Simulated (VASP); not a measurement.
# AsAu in VASP: notebook, part 3 of 3

VASP 6.6.1.

## Step 5: Single point, PBEsol (atom 1 (Au) moved 0.05 Å along x)

Contents of INCAR:

```
SYSTEM = AsAu
  ALGO = Normal
  EDIFF = 1E-7
  ENCUT = 520
  GGA = PS
  ISIF = 2
  ISMEAR = 0
  LASPH = .True.
  LCHARG = .False.
  LREAL = .False.
  LWAVE = .False.
  NBANDS = 15
  NELM = 80
  PREC = Accurate
  SIGMA = 0.05
```

Contents of KPOINTS:

```
k-points
0
Gamma
  10 10 10
  0 0 0
```

Contents of POSCAR:

```
AsAu
1.0
    0.0000000000      2.8684416576      2.8684416576
    2.8684416576      0.0000000000      2.8684416576
    2.8684416576      2.8684416576      0.0000000000
Au As
1 1
Direct
   -0.0087155337      0.0087155337      0.0087155337
    0.2500000000      0.2500000000      0.2500000000
```

Potentials or basis: VASP PAW PBE potentials, release 64 (Au, As).

Run with:

```bash
> cat potpaw_PBE.64/Au/POTCAR potpaw_PBE.64/As/POTCAR > POTCAR
> mpirun -np 1 vasp_std > vasp.out
```

OUTCAR:

```text
SYSTEM = AsAu
   EDIFF = 1E-7
   ENCUT = 520
   GGA = PS
   ISIF = 2
   ISMEAR = 0
   LASPH = .True.
   LREAL = .False.
   NELM = 80
   PREC = Accurate

 ion  position               nearest neighbor table
   1  0.991  0.009  0.009-   2 2.46   2 2.46   2 2.51   2 2.51
   2  0.250  0.250  0.250-   1 2.46   1 2.46   1 2.51   1 2.51

  LATTYP: Found a face centered cubic cell.
 ALAT       =     5.7368833152

  Lattice vectors:

 A1 = (   0.0000000000,   2.8684416576,   2.8684416576)
 A2 = (   2.8684416576,   0.0000000000,   2.8684416576)
 A3 = (   2.8684416576,   2.8684416576,   0.0000000000)

Analysis of symmetry for initial positions (statically):
=====================================================================
 Subroutine PRICEL returns:
 Original cell was already a primitive cell.

 Routine SETGRP: Setting up the symmetry group for a
 face centered cubic supercell.

 Subroutine GETGRP returns: Found  4 space group operations
 (whereof  4 operations were pure point group operations)
 out of a pool of 48 trial point group operations.

The static configuration has the point symmetry C_2v.

Analysis of symmetry for dynamics (positions and initial velocities):
=====================================================================
 Subroutine PRICEL returns:
 Original cell was already a primitive cell.

 Routine SETGRP: Setting up the symmetry group for a
 face centered cubic supercell.

 Subroutine GETGRP returns: Found  4 space group operations
 (whereof  4 operations were pure point group operations)
 out of a pool of 48 trial point group operations.

The dynamic configuration has the point symmetry C_2v.

 Subroutine INISYM returns: Found  4 space group operations
 (whereof  4 operations are pure point group operations),
 and found     1 'primitive' translations

----------------------------------------------------------------------------------------

                                     Primitive cell

  volume of cell :      47.2028

  direct lattice vectors                    reciprocal lattice vectors
     0.000000000  2.868441658  2.868441658    -0.174310674  0.174310674  0.174310674
     2.868441658  0.000000000  2.868441658     0.174310674 -0.174310674  0.174310674
     2.868441658  2.868441658  0.000000000     0.174310674  0.174310674 -0.174310674

  length of vectors
     4.056589095  4.056589095  4.056589095     0.301914944  0.301914944  0.301914944

  position of ions in fractional coordinates (direct lattice)
     0.991284466  0.008715534  0.008715534
     0.250000000  0.250000000  0.250000000

  ion indices of the primitive-cell ions
   primitive index   ion index
                 1           1
                 2           2

----------------------------------------------------------------------------------------

 KPOINTS: k-points

Automatic generation of k-mesh.
 Grid dimensions read from file:
 generate k-points for:   10   10   10

 Generating k-lattice:

  Cartesian coordinates                     Fractional coordinates (reciprocal lattice)
    -0.017431067  0.017431067  0.017431067     0.100000000  0.000000000  0.000000000
     0.017431067 -0.017431067  0.017431067     0.000000000  0.100000000  0.000000000
     0.017431067  0.017431067 -0.017431067     0.000000000  0.000000000  0.100000000

  Length of vectors
     0.030191494  0.030191494  0.030191494

  Shift w.r.t. Gamma in fractional coordinates (k-lattice)
[... 37 lines left out ...]
   dimension x,y,z NGX =    30 NGY =   30 NGZ =   30
   dimension x,y,z NGXF=    60 NGYF=   60 NGZF=   60
   ions per type =               1   1
   NGX,Y,Z   is equivalent  to a cutoff of  12.29, 12.29, 12.29 a.u.
   NGXF,Y,Z  is equivalent  to a cutoff of  24.59, 24.59, 24.59 a.u.
 SYSTEM =  AsAu
   PREC   = accura    normal or accurate (medium, high low for compatibility)
   ISTART =      0    job   : 0-new  1-cont  2-samecut
   ICHARG =      2    charge: 1-file 2-atom 10-const
   ISPIN  =      1    spin polarized calculation?
   LNONCOLLINEAR =      F non collinear calculations
   LSORBIT =      F    spin-orbit coupling
   LASPH  =      T    aspherical Exc in radial PAW
   ENCUT  =  520.0 eV  38.22 Ry    6.18 a.u.   7.54  7.54  7.54*2*pi/ulx,y,z
   NELM   =     80;   NELMIN=  2; NELMDL= -5     # of ELM steps
   EDIFF  = 0.1E-06   stopping-criterion for ELM
   LREAL  =      F    real-space projection
   EDIFFG = 0.1E-05   stopping-criterion for IOM
   NSW    =      0    number of steps for IOM
   IBRION =     -1    ionic relax: 0-MD 1-quasi-New 2-CG
   NFREE  =      0    steps in history (QN), initial steepest desc. (CG)
   ISIF   =      2    stress and relaxation
   ISYM   =      2    0-nonsym 1-usesym 2-fastsym
   POTIM  = 0.5000    time-step for ionic-motion
   TEBEG  =    0.0;   TEEND  =   0.0 temperature during run
   PSTRESS=    0.0 pullay stress
   NELECT =      16.0000    total number of electrons
   NUPDOWN=      -1.0000    fix difference up-down
   EMIN   =  10.00;   EMAX   =-10.00  energy-range for DOS
   EFERMI =   0.00;   METHOD = LEGACY
   ISMEAR =     0;   SIGMA  =   0.05  broadening in eV -4-tet -1-fermi 0-gaus
   EFERMI_NEDOS =   21; number of points for ismear=-14 and -15
   IALGO  =     38    algorithm
   IMIX   =      4    mixing-type and parameters
     AMIX     =   0.40;   BMIX     =  1.00
     AMIX_MAG =   1.60;   BMIX_MAG =  1.00
  volume/ion in A,a.u.               =      23.60       159.27
  Fermi-wavevector in a.u.,A,eV,Ry     =   1.141455  2.157037 17.727297  1.302920
  Thomas-Fermi vector in A             =   2.278155
   LORBIT       =      0    0 simple, 1 ext, 2 COOP (PROOUT), +10 PAW based schemes
   GGA     = PS    functional components
   LHFCALC =     F    Hartree Fock is set to
   AEXX    =    0.0000 exact exchange contribution
   IVDW    =     0    specifies the selected vdW correction
   LEPSILON=     F    determine dielectric tensor
   LRPA    =     F    only Hartree local field effects (RPA)
 non-spin polarized calculation
 Gauss-broadening in eV      SIGMA  =   0.05
  energy-cutoff  :      520.00
  volume of cell :       47.20
 maximum number of plane-waves:      1295
   NGX = 15   NGY = 15   NGZ = 15

 number of electron      16.0000001 magnetization

 Free energy of the ion-electron system (eV)
  ---------------------------------------------------
  ext. energy  EPLUGINS =         0.00000000
  ---------------------------------------------------
  free energy    TOTEN  =        -8.45690311 eV

  energy without entropy =       -8.45493560  energy(sigma->0) =       -8.45591935

 E-fermi :   4.5489     XC(G=0): -10.1304

 val. band max:        4.5409878475   @ k =   0.2000  -0.2000  -0.3000
 cond. band min:       4.5597702362   @ k =   0.0000   0.3000   0.3000
 fundamental gap:      0.0187823887
 Fermi energy:         4.5488813427

 k-point     1 :       0.0000    0.0000    0.0000
  band No.  band energies     occupation
      1      -7.8392      2.00000
      2      -1.3696      2.00000
      3      -1.2979      2.00000
      4      -1.2151      2.00000
      5       0.1230      2.00000
      6       0.1303      2.00000
      7       6.3515      0.00000
      8       7.3715      0.00000
      9       7.4481      0.00000
     10       7.4688      0.00000
     11      11.0403      0.00000
     12      11.0460      0.00000
     13      11.0717      0.00000
     14      14.4487      0.00000
[... 401 lines left out ...]
      2      -1.2306      2.00000
      3      -1.0236      2.00000
      4      -0.9690      2.00000
      5       0.1419      2.00000
      6       0.2636      2.00000
      7       1.7991      2.00000
      8       5.3572      0.00000
      9       5.5489      0.00000
     10       8.4535      0.00000
     11      11.5405      0.00000
     12      12.5502      0.00000
     13      12.7142      0.00000
     14      15.4254      0.00000
     15      16.6159      0.00000

 [... further k-points ...]

------------------------ aborting loop because EDIFF is reached ----------------------------------------

  FORCE on cell =-STRESS in cart. coord.  units (eV):
  Direction    XX          YY          ZZ          XY          YZ          ZX
  --------------------------------------------------------------------------------------
  -------------------------------------------------------------------------------------
  Total        0.0000397      0.0475001      0.0475001      0.0000000      0.5105930      0.0000000
  in kB        0.0013476      1.6122689      1.6122689      0.0000000     17.3307509      0.0000000
  external PRESSURE =       1.0752951 kB  Pullay stress =       0.0000000 kB

 VOLUME and BASIS-vectors are now :
 -----------------------------------------------------------------------------
  energy-cutoff  :      520.00
  volume of cell :       47.20
      direct lattice vectors                 reciprocal lattice vectors
     0.000000000  2.868441658  2.868441658    -0.174310674  0.174310674  0.174310674
     2.868441658  0.000000000  2.868441658     0.174310674 -0.174310674  0.174310674
     2.868441658  2.868441658  0.000000000     0.174310674  0.174310674 -0.174310674

 POSITION                                       TOTAL-FORCE (eV/Angst)
 -----------------------------------------------------------------------------------
      0.05000      2.86844      2.86844        -0.340420      0.000000      0.000000
      1.43422      1.43422      1.43422         0.340420     -0.000000     -0.000000
 -----------------------------------------------------------------------------------
    total drift:                               -0.000025     -0.000001     -0.000001

  FREE ENERGIE OF THE ION-ELECTRON SYSTEM (eV)
  ---------------------------------------------------
  free  energy   TOTEN  =        -8.4569031074 eV

  energy  without entropy=       -8.4549356005  energy(sigma->0) =       -8.45591935
```

It took 2.2 min on 1 thread of Intel Xeon Platinum 8488C (Sapphire Rapids), shared host; peak memory 0.27 GiB.

What came out:

- Free energy: -8.4569 eV
- Pressure: 0.1 GPa
- Largest force: 0.340 eV/Å
- Band gap on the k mesh: zero (band 8 reaches 7.37 eV, above the bottom of band 9 at 3.42 eV)

Forces on the atoms (eV/Å):
```
Au  -0.340  0.000  0.000
As   0.340  0.000  0.000
```

Levels at points of the mesh, in eV from the Fermi level:
```
           k point  band 6  band 7  band 8  band 9  band 10  band 11
(0.00, 0.00, 0.00)   -4.42    1.80    2.82    2.90     2.92     6.49
(0.50, 0.00, 0.00)   -4.30   -3.96    0.94    1.09     3.23     7.53
(0.00, 0.50, 0.00)   -4.28   -3.88    1.07    1.22     3.12     7.49
(0.50, 0.50, 0.00)   -4.00   -3.58   -1.14   -1.13     4.26     4.65
(0.00, 0.50, 0.50)   -4.00   -3.58   -1.19   -1.07     4.25     4.66
```

Caveat: the cell differs from its parent crystal (atom 1 (Au) moved 0.05 Å along x); the PAW data sets were made with another functional, which shifts forces and pressure a little; spin-orbit coupling is left out, which moves the levels of the heavy elements.

## Step 6: Single point, PBEsol

Contents of INCAR:

```
ALGO = Normal ; EDIFF = 1E-6
ENCUT = 520 ; GGA = PS
ISIF = 2 ; ISMEAR = 0
LASPH = T ; LCHARG = F
LREAL = F ; LWAVE = F
NBANDS = 15 ; NELM = 100
PREC = Accurate ; SIGMA = 0.05
```

Contents of KPOINTS:

```
k-points
0
Gamma
  10 10 10
```

Contents of POSCAR:

```
AsAu
1.0
    0.0000000000      2.9114682825      2.9114682825
    2.8684416576      0.0430266249      2.8684416576
    2.8684416576      2.8684416576      0.0430266249
Au As
1 1
Direct
    0.0000000000      0.0000000000      0.0000000000
    0.2500000000      0.2500000000      0.2500000000
```

Potentials or basis: VASP PAW PBE potentials, release 64 (Au, As).

Run with:

```bash
> cat potpaw_PBE.64/Au/POTCAR potpaw_PBE.64/As/POTCAR > POTCAR
> mpirun -np 1 vasp_std > vasp.out
```

Wall time 87 s (1 thread of Intel Xeon Platinum 8488C (Sapphire Rapids), shared host); peak memory 0.27 GiB.

The run converged. Its results:

| Property | Result |
| --- | --- |
| Free energy | -8.4584 eV |
| Pressure | 0.1 GPa |
| Largest force | 0.306 eV/Å |
| Band gap on the k mesh | zero (band 8 reaches 7.37 eV, above the bottom of band 9 at 3.42 eV) |

Forces in eV/Å, atoms in the order of the input:
```
Au   0.306  0.000  0.000
As  -0.306  0.000  0.000
```

Stress tensor (GPa, compression positive):
```
 0.30  0.00  0.00
 0.00  0.07 -1.61
 0.00 -1.61  0.07
```

Levels at points of the mesh, in eV from the Fermi level:
```csv
k point,band 5,band 6,band 7,band 8,band 9,band 10,band 11,band 12
"(0.00, 0.00, 0.00)",-4.44,-4.43,1.79,2.81,2.87,2.94,6.25,6.50
"(0.50, 0.00, 0.00)",-4.33,-4.33,-3.94,1.12,1.19,3.26,7.62,7.78
"(0.00, 0.50, 0.00)",-4.33,-4.33,-3.92,0.96,1.01,3.07,7.48,7.63
"(0.50, 0.50, 0.00)",-4.19,-4.01,-3.60,-1.14,-1.14,4.26,4.64,10.97
"(0.00, 0.50, 0.50)",-4.19,-4.01,-3.60,-1.35,-0.93,4.15,4.75,11.03
```

Caveat: the PAW data sets were made with another functional, which shifts forces and pressure a little; spin-orbit coupling is left out, which moves the levels of the heavy elements.

## Step 7: Summary

```csv
cell,gap on the mesh (eV),pressure (GPa),largest force (eV/Å)
"a = 4.057 Å, angles 60.0°, 2 atoms",none,0.1,0.34
"a = 4.083 Å, angles 60.0°, 2 atoms",none,-1.6,-
"a = 4.110 Å, angles 60.0°, 2 atoms",none,-3.0,-
"a = 4.117, b = 4.057, c = 4.057 Å, angles 59.0, 59.5, 59.5°, 2 atoms",none,0.1,0.31
```

Alike in all rows: task single point; level PBEsol; potentials or basis VASP PAW PBE potentials, release 64 (Au, As); no spin polarisation; k mesh 10 × 10 × 10; cutoff (eV) 520; smearing gaussian 0.05 eV.

Caveats: the PAW data sets were made with another functional, which shifts forces and pressure a little; spin-orbit coupling is left out, which moves the levels of the heavy elements.

Absolute energies hang on the potentials; compare differences alone.
